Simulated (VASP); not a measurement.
LaMn3: single point with PBE

Crystal: LaMn3.

```
La Mn
1.0
     4.16474    0.00000    0.00000
     0.00000    4.16474    0.00000
     0.00000    0.00000    4.16474
La Mn
1 3
Direct
  0.00000 0.00000 0.00000
  0.00000 0.50000 0.50000
  0.50000 0.50000 0.00000
  0.50000 0.00000 0.50000
```

```json
{
 "Program": "VASP 6.6.1",
 "Task": "single point",
 "Functional": "PBE",
 "Potentials or basis": "VASP PAW PBE potentials, release 64 (La, Mn_pv)",
 "Cutoff": "520 eV",
 "k mesh": "8 × 8 × 8",
 "Occupations": "gaussian, width 0.05 eV",
 "Spin": "collinear spin, ferromagnetic start",
 "Starting moments": "[0.0, 3.55, 3.55, 3.55] μB",
 "Dipole correction": "no",
 "Further INCAR settings": "ALGO = Normal; EDIFF = 1e-07; NBANDS = 37"
}
```

* Pressure: 0.1 GPa
* Net moment: 9.44 μB per cell
* Site moments: La -0.23; Mn +3.18 μB
* Valence electrons inside the program's atomic spheres: La 8.94; Mn 11.55

Levels at points of the mesh, in eV from the Fermi level:
Spin up:
```csv
k point,band 27,band 28,band 29,band 30,band 31,band 32,band 33,band 34
"(0.00, 0.00, 0.00)",-0.51,-0.51,-0.51,2.16,2.16,2.16,2.31,2.31
"(0.50, 0.00, 0.00)",-1.59,-1.43,-1.14,-0.51,1.33,1.33,1.85,2.98
"(0.50, 0.50, 0.00)",-1.67,-1.67,-1.21,-1.21,1.20,1.20,2.33,2.33
"(0.50, 0.50, 0.50)",-0.70,-0.70,-0.70,1.28,1.28,1.28,2.23,2.23
```
Spin down:
| k point | band 16 | band 17 | band 18 | band 19 | band 20 | band 21 | band 22 | band 23 | band 24 | band 25 |
| --- | --- | --- | --- | --- | --- | --- | --- | --- | --- | --- |
| (0.00, 0.00, 0.00) | -3.02 | -1.39 | -1.39 | -1.39 | -1.01 | 0.84 | 0.84 | 0.84 | 2.07 | 2.07 |
| (0.50, 0.00, 0.00) | -2.07 | -0.66 | -0.66 | -0.64 | -0.49 | -0.33 | 0.27 | 0.27 | 0.89 | 1.12 |
| (0.50, 0.50, 0.00) | -0.99 | -0.99 | -0.58 | -0.49 | -0.49 | 0.00 | 0.00 | 0.40 | 0.40 | 1.00 |
| (0.50, 0.50, 0.50) | -3.09 | -0.58 | -0.47 | 0.44 | 0.44 | 0.44 | 1.01 | 1.01 | 1.01 | 1.02 |

Run time: 4.7 min on 1 thread of Intel(R) Xeon(R) Platinum 8375C CPU @ 2.90GHz (Ice Lake) (shared host), peak memory 0.31 GiB.

Caveat: spin-orbit coupling is left out, which moves the levels of the heavy elements.
